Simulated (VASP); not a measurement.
# GaN in VASP: single point with PBE+D4

Aim: the single point of GaN with PBE+D4.

Program: VASP 6.6.1. These are calculated values, not measurements. Logs are shortened: lines on timing, memory, paths and dates and some standing lists are left out, and cuts for length are marked.

### Step 1. The cell of the first run

The cell holds a slab with vacuum, 8 atoms: a = 6.402 Å, b = 6.402 Å, c = 21.025 Å, α = 90.00°, β = 90.00°, γ = 120.00°.

### Step 2. Single point, PBE+D4

Input file INCAR:

```
SYSTEM = GaN
  PREC = Accurate
  ENCUT = 520
  EDIFF = 1E-6
  ISMEAR = 0
  SIGMA = 0.04
  LREAL = .FALSE.
  LASPH = .TRUE.
  NELM = 120
  ALGO = Normal
  ISIF = 2
  LWAVE = .FALSE.
  LCHARG = .FALSE.
  LDIPOL = .TRUE.
  IDIPOL = 3
  DIPOL = 0.5 0.5 0.660
  GGA = PE
  IVDW = 13
  NBANDS = 46
  GGA_COMPAT = .FALSE.
  NELMDL = -8
```

Input file KPOINTS:

```
regular mesh
0
G
  6 6 1
  0 0 0
```

Input file POSCAR:

```
GaN
1.0
    6.4018644202      0.0000000000      0.0000000000
   -3.2009322101      5.5441772195      0.0000000000
    0.0000000000      0.0000000000     21.0249776444
Ga N
4 4
Direct
    0.5714284598      0.8571428506      0.6545414565
    0.5767604442      0.3604147824      0.6561712236
    0.0693684071      0.8518108661      0.6561712236
    0.0681565280      0.3592029032      0.6561712236
    0.7378411355      0.6912672122      0.6690490879
    0.7373040982      0.1894311647      0.6690490879
    0.2391401457      0.6907301749      0.6690490879
    0.2380951264      0.1904761839      0.6513276740
```

Potentials or basis: VASP PAW PBE potentials, release 64 (Ga_d, N).

On the command line:

```bash
cat potpaw_PBE.64/Ga_d/POTCAR potpaw_PBE.64/N/POTCAR > POTCAR
mpirun -np 1 vasp_std > vasp.out
```

OUTCAR:

```text
SYSTEM = GaN
   PREC = Accurate
   ENCUT = 520
   EDIFF = 1E-6
   ISMEAR = 0
   LREAL = .FALSE.
   LASPH = .TRUE.
   NELM = 120
   ISIF = 2
   GGA = PE
   IVDW = 13
   NELMDL = -8

 ion  position               nearest neighbor table
   1  0.571  0.857  0.655-   5 1.87   7 1.87   6 1.87
   2  0.577  0.360  0.656-   5 1.85   6 1.86   8 1.88
   3  0.069  0.852  0.656-   7 1.85   5 1.86   8 1.88
   4  0.068  0.359  0.656-   6 1.85   7 1.86   8 1.88
   5  0.738  0.691  0.669-   2 1.85   3 1.86   1 1.87
   6  0.737  0.189  0.669-   4 1.85   2 1.86   1 1.87
   7  0.239  0.691  0.669-   3 1.85   4 1.86   1 1.87
   8  0.238  0.190  0.651-   4 1.88   2 1.88   3 1.88

  LATTYP: Found a hexagonal cell.
 ALAT       =     6.4018644202
 C/A-ratio  =     3.2841960192

  Lattice vectors:

 A1 = (   6.4018644202,   0.0000000000,   0.0000000000)
 A2 = (  -3.2009322101,   5.5441772195,   0.0000000000)
 A3 = (   0.0000000000,   0.0000000000,  21.0249776444)

Analysis of symmetry for initial positions (statically):
=====================================================================
 Subroutine PRICEL returns:
 Original cell was already a primitive cell.

 Routine SETGRP: Setting up the symmetry group for a
 hexagonal supercell.

 Subroutine GETGRP returns: Found  3 space group operations
 (whereof  1 operations were pure point group operations)
 out of a pool of 24 trial point group operations.

The static configuration has the point symmetry C_1 .
 The point group associated with its full space group is C_3 .

Analysis of symmetry for dynamics (positions and initial velocities):
=====================================================================
 Subroutine PRICEL returns:
 Original cell was already a primitive cell.

 Routine SETGRP: Setting up the symmetry group for a
 hexagonal supercell.

 Subroutine GETGRP returns: Found  3 space group operations
 (whereof  1 operations were pure point group operations)
 out of a pool of 24 trial point group operations.

The dynamic configuration has the point symmetry C_1 .
 The point group associated with its full space group is C_3 .

 Subroutine INISYM returns: Found  3 space group operations
 (whereof  1 operations are pure point group operations),
 and found     1 'primitive' translations

----------------------------------------------------------------------------------------
[... 99 lines left out ...]
   NELECT =      72.0000    total number of electrons
   NUPDOWN=      -1.0000    fix difference up-down
   EMIN   =  10.00;   EMAX   =-10.00  energy-range for DOS
   EFERMI =   0.00;   METHOD = LEGACY
   ISMEAR =     0;   SIGMA  =   0.04  broadening in eV -4-tet -1-fermi 0-gaus
   EFERMI_NEDOS =   21; number of points for ismear=-14 and -15
   IALGO  =     38    algorithm
   IMIX   =      4    mixing-type and parameters
     AMIX     =   0.40;   BMIX     =  1.00
     AMIX_MAG =   1.60;   BMIX_MAG =  1.00
  volume/ion in A,a.u.               =      93.28       629.49
  Fermi-wavevector in a.u.,A,eV,Ry     =   0.750861  1.418921  7.670850  0.563792
  Thomas-Fermi vector in A             =   1.847709
   LORBIT       =      0    0 simple, 1 ext, 2 COOP (PROOUT), +10 PAW based schemes
   GGA     = PE    functional components
   LHFCALC =     F    Hartree Fock is set to
   AEXX    =    0.0000 exact exchange contribution
   IVDW    =    13    specifies the selected vdW correction
   LEPSILON=     F    determine dielectric tensor
   LRPA    =     F    only Hartree local field effects (RPA)
 non-spin polarized calculation
 Gauss-broadening in eV      SIGMA  =   0.04
  energy-cutoff  :      520.00
  volume of cell :      746.24
 maximum number of plane-waves:     20148
   NGX = 23   NGY = 23   NGZ = 79

 dipolmoment           0.000000      0.000000     -0.000001 electrons x Angstroem

 number of electron      71.9999995 magnetization

 dipolmoment           0.000000      0.000000      0.206534 electrons x Angstroem

 Free energy of the ion-electron system (eV)
  ---------------------------------------------------
  ext. energy  EPLUGINS =         0.00000000
  ---------------------------------------------------
  free energy    TOTEN  =       -45.46146696 eV

  energy without entropy =      -45.46146696  energy(sigma->0) =      -45.46146696

 E-fermi :  -3.9136     XC(G=0):  -2.1076

 val. band max:       -4.1573419384   @ k =   0.3333   0.3333   0.0000
 cond. band min:      -2.0368699618   @ k =   0.0000   0.0000   0.0000
 fundamental gap:      2.1204719766
 Fermi energy:        -3.9135786582

 k-point     1 :       0.0000    0.0000    0.0000
  band No.  band energies     occupation
      1     -19.3251      2.00000
      2     -18.7747      2.00000
      3     -18.7747      2.00000
      4     -18.5719      2.00000
      5     -17.4631      2.00000
      6     -17.4631      2.00000
[... 381 lines left out ...]
     45       2.4162      0.00000
     46       2.4520      0.00000

------------------------ aborting loop because EDIFF is reached ----------------------------------------

 vacuum level on the upper side and lower side of the slab       (xc-potential included)         0.389        -0.629

  DFT-D4 for vdW energy calculation

  Edisp (eV):   -1.26079

  FORCE on cell =-STRESS in cart. coord.  units (eV):
  Direction    XX          YY          ZZ          XY          YZ          ZX
  --------------------------------------------------------------------------------------
  -------------------------------------------------------------------------------------
  Total      -1.83986    -1.83986    -0.73073     0.00000     0.00000     0.00000
  in kB      -3.95017    -3.95017    -1.56887     0.00000     0.00000     0.00000
  external pressure =       -3.16 kB  Pullay stress =        0.00 kB

 VOLUME and BASIS-vectors are now :
 -----------------------------------------------------------------------------
  energy-cutoff  :      520.00
  volume of cell :      746.24
      direct lattice vectors                 reciprocal lattice vectors
     6.401864420  0.000000000  0.000000000     0.156204495  0.090184707  0.000000000
    -3.200932210  5.544177219  0.000000000     0.000000000  0.180369415  0.000000000
     0.000000000  0.000000000 21.024977644     0.000000000  0.000000000  0.047562476

 POSITION                                       TOTAL-FORCE (eV/Angst)
 -----------------------------------------------------------------------------------
      0.91455      4.75215     13.76172        -0.000000      0.000000      1.114961
      2.53868      1.99820     13.79599        -0.616077     -0.414684      0.517786
     -2.28250      4.72259     13.79599        -0.051088      0.740881      0.517786
     -0.71346      1.99148     13.79599         0.667166     -0.326197      0.517786
      2.51086      3.83251     14.06674        -0.023329      0.052799     -0.816307
      4.11376      1.05024     14.06674        -0.034061     -0.046603     -0.816307
     -0.68004      3.82953     14.06674         0.057390     -0.006196     -0.816307
      0.91455      1.05603     13.69415        -0.000000     -0.000000     -0.219399
 -----------------------------------------------------------------------------------
    total drift:                               -0.000012     -0.000015      0.000405

  FREE ENERGIE OF THE ION-ELECTRON SYSTEM (eV)
  ---------------------------------------------------
  free  energy   TOTEN  =       -46.7222551731 eV

  energy  without entropy=      -46.7222551731  energy(sigma->0) =      -46.72225517

 vacuum level on the upper side and lower side of the slab         1.704         0.661
```

OSZICAR:

```text
N       E                     dE             d eps       ncg     rms          rms(c)
DAV:   1     0.558157034645E+03    0.55816E+03   -0.30907E+04   904   0.134E+03
DAV:   2     0.640634450591E+02   -0.49409E+03   -0.47987E+03   984   0.306E+02
DAV:   3    -0.493330982760E+02   -0.11340E+03   -0.11223E+03  1008   0.138E+02
DAV:   4    -0.567982589202E+02   -0.74652E+01   -0.74192E+01  1026   0.418E+01
[... 21 lines left out ...]
DAV:  26    -0.454614599580E+02   -0.67448E-05   -0.53978E-07   612   0.738E-03    0.817E-04
DAV:  27    -0.454614629471E+02   -0.29891E-05   -0.25264E-07   578   0.688E-03    0.391E-04
DAV:  28    -0.454614646404E+02   -0.16933E-05   -0.74346E-08   624   0.455E-03    0.188E-04
DAV:  29    -0.454614665671E+02   -0.19267E-05   -0.52912E-08   584   0.294E-03    0.332E-04
DAV:  30    -0.454614669637E+02   -0.39662E-06   -0.25068E-08   664   0.202E-03
   1 F= -.46722255E+02 E0= -.46722255E+02  d E =-.932085E-19
```

Wall time 15 min (1 thread of Oxide Virtual Turin-like, shared host); peak memory 0.77 GiB.

What came out:

```yaml
Free_energy: -46.7223 eV
Largest_force: 1.115 eV/Å
Band_gap_on_the_k_mesh: 2.12 eV (least direct gap 2.32 eV)
Dispersion_energy_per_atom: -0.158 eV
```

Forces in eV/Å, atoms in the order of the input:
```
Ga   0.000  0.000  1.115
Ga  -0.616 -0.415  0.518
Ga  -0.051  0.741  0.518
Ga   0.667 -0.326  0.518
N   -0.023  0.053 -0.816
N   -0.034 -0.047 -0.816
N    0.057 -0.006 -0.816
N    0.000  0.000 -0.219
```
